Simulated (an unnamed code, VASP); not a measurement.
# Two plane-wave programs on Ni

```
Ni
1.0
    -1.38372    1.38372    1.39755
     1.38372   -1.38372    1.39755
     1.38372    1.38372   -1.39755
Ni
1
Direct
  0.00000 0.00000 0.00000
```

Change from the starting cell: strain +0.0100 x Voigt [0, 0, 1, 0, 0, 0], atoms carried along.

Alike in both runs: task single point; functional PBEsol; k mesh 24 × 24 × 24; occupations gaussian, width 0.15 eV; collinear spin.

|  | VASP | unnamed code |
| --- | --- | --- |
| version | VASP 6.6.1 | unnamed code |
| potentials or method | VASP PAW PBE potentials, release 64 (Ni) | scalar-relativistic, plane waves, PAW |
| plane-wave cutoff (eV) | 520 | 420 |
| valence electrons in the cell | 10 | 18 |

```csv
,VASP,unnamed code,unnamed code less VASP
gap on the k mesh at the Fermi level (eV),none,none,-
pressure (GPa),-4.8,-4.8,+0.05
"traceless stress, the component that is largest in VASP (GPa)",0.52,0.55,+0.036
net moment per atom (μB),0.53,0.54,+0.008
size of the moment on the site where the two differ most (μB),0.53,0.56,+0.030
```

VASP's potentials were made for PBE, not for PBEsol. Site moments also hang on the region over which each program counts them. A gap of «none» marks a metal or a gap that the smearing closes. The functional is the same, so the differences come from potentials, cutoffs and numerics. VASP's potentials hold 10 valence electrons a cell and the unnamed code's 18, so a difference there can come from the potentials and not from the codes.

Time and hardware:

- unnamed code: 39 s of wall time on 1 thread of an Intel Xeon Platinum 8259CL (Skylake/Cascade Lake), started by `dft run input.yaml --threads 1 --pin off --max-ram 2560MiB --backend cpu --events-out ev --progress --plain --runs-dir out`.

Each run was timed once on a shared host, so it is rough. A time includes anything else that the run computed. The unnamed code was a development build.
